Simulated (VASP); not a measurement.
Runs of VASP 6.6.1 on Ru. The structure is that of space group P6_3/mmc (No. 194), or close to it. The cells are those of the table. 

| task | level | potentials or basis | cell | cutoff (eV) | gap on the mesh (eV) | pressure (GPa) | relaxed volume (Å³/atom) |
| --- | --- | --- | --- | --- | --- | --- | --- |
| single point | RPBE | VASP PAW PBE potentials, release 64 (Ru_pv) | a = 2.735, b = 2.735, c = 4.314 Å, angles 90.0, 90.0, 120.0°, 2 atoms | 520 | none | (a) | - |
| relaxation of cell and atoms | LDA | VASP PAW LDA potentials, release 64 (Ru_pv) | relaxed from a = 2.706, b = 2.706, c = 4.282 Å, angles 90.0, 90.0, 120.0°, 2 atoms | 600 | none | 0.1 | 13.13 |
| single point | LDA | VASP PAW LDA potentials, release 64 (Ru_pv) | a = 2.676, b = 2.676, c = 4.223 Å, angles 90.0, 90.0, 120.0°, 2 atoms | 520 | none | (b) | - |
| single point | r2SCAN+rVV10 | VASP PAW PBE potentials, release 64 (Ru_pv) | a = 2.697, b = 2.697, c = 4.253 Å, angles 90.0, 90.0, 120.0°, 2 atoms | 520 | none | 2.1 | - |
| relaxation of cell and atoms | r2SCAN+rVV10 | VASP PAW PBE potentials, release 64 (Ru_pv) | relaxed from a = 2.706, b = 2.706, c = 4.282 Å, angles 90.0, 90.0, 120.0°, 2 atoms | 600 | none | 0.0 | 13.48 |

Alike in all rows: no spin polarisation; k mesh 14 × 14 × 8; smearing fermi-dirac 0.1 eV.

Estimate the missing entries.

(a) -0.1; (b) 1.0.

Caveats: the PAW data sets were made with another functional, which shifts forces and pressure a little (at least some runs); an empty level that is flat over the whole mesh can mark a ghost state of the potentials, or a narrow d or f band (at least some runs).

A k mesh can miss the band edges, and the runs leave out spin-orbit coupling on Ru.

A gap of «none» marks levels without a gap at the run's occupations.

Time and hardware: 5 timed runs behind this (inputs of 2 atoms) took 69 s to 30 min of wall time each (median 3.9 min), on one MPI rank of Intel Xeon Platinum 8259CL (Skylake/Cascade Lake). Among them: LDA single point, 69 s; RPBE single point, 79 s; LDA cell relaxation, 5.9 min. Launch command: `mpirun -np 1 vasp_std > vasp.out`. This isn't a like-for-like benchmark. The machines were shared, so the times are rough.
